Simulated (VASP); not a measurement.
**GaSb: relaxation of cell and atoms with LDA**

GaSb:

```
Ga Sb
1.0
     0.00000    3.05900    3.05900
     3.05900    0.00000    3.05900
     3.05900    3.05900    0.00000
Ga Sb
1 1
Direct
  0.00000 0.00000 0.00000
  0.25000 0.25000 0.25000
```

```json
{
  "Program": "VASP 6.6.1",
  "Task": "relaxation of cell and atoms",
  "Functional": "LDA",
  "Potentials or basis": "VASP PAW LDA potentials, release 64 (Ga_d, Sb)",
  "Cutoff": "500 eV",
  "k mesh": "10 × 10 × 10",
  "Occupations": "gaussian, width 0.05 eV",
  "Spin": "no spin polarisation",
  "Dipole correction": "no",
  "Further INCAR settings": "ALGO = Normal; EDIFF = 1e-07; IBRION = 2; EDIFFG = -0.001; NSW = 80; ISIF = 3"
}
```

```yaml
Relaxed_volume: 27.76 Å³/atom
Relaxed_cell: a = 4.282 Å, b = 4.282 Å, c = 4.282 Å, α = 60.00°, β = 60.00°, γ = 60.00°
Space_group_after_relaxing_to_0.1_Å: F-43m (No. 216)
Energy_gained_by_relaxing: 4.3 meV/atom
Ionic_steps: 7
Pressure_after_relaxing: 0.0 GPa
Band_gap_on_the_k_mesh: 0.10 eV
```

Step by step:
| step | energy change (eV) | largest force (eV/Å) | pressure (GPa) | volume (Å³) |
| --- | --- | --- | --- | --- |
| 1 | 0.0000 | 0.0000 | -1.58 | 57.25 |
| 2 | -0.0076 | 0.0000 | 0.60 | 54.94 |
| 3 | -0.0086 | 0.0000 | -0.01 | 55.53 |
| 4 | -0.0086 | 0.0000 | 0.02 | 55.50 |
| 5 | -0.0086 | 0.0000 | -0.02 | 55.52 |
| 6 | -0.0086 | 0.0000 | 0.01 | 55.52 |
| 7 | -0.0086 | 0.0000 | 0.00 | 55.52 |

Final structure:
```
CELL_PARAMETERS angstrom
0.00000 3.02788 3.02788
3.02788 0.00000 3.02788
3.02788 3.02788 0.00000
ATOMIC_POSITIONS crystal
Ga 0.00000 0.00000 0.00000
Sb 0.25000 0.25000 0.25000
```

Levels at points of the mesh, in eV from the valence-band top:
```tsv
k point	band 5	band 6	band 7	band 8	band 9	band 10	band 11	band 12	band 13
(0.00, 0.00, 0.00)	-15.15	-11.73	0.00	0.00	0.00	0.10	2.74	2.74	2.74
(0.50, 0.00, 0.00)	-15.15	-10.03	-6.56	-1.20	-1.20	0.36	3.71	3.71	6.29
(0.50, 0.50, 0.00)	-15.15	-9.16	-6.99	-2.68	-2.68	0.80	1.11	8.78	8.78
```

Wall time 64 s on 1 thread of Intel(R) Xeon(R) Processor (Emerald Rapids), with other jobs on the host, peak memory 0.19 GiB.

Caveat: semilocal functionals underestimate gaps, and a narrow one can read as zero; spin-orbit coupling is left out, which moves the levels of the heavy elements. A k mesh can miss the band edges.
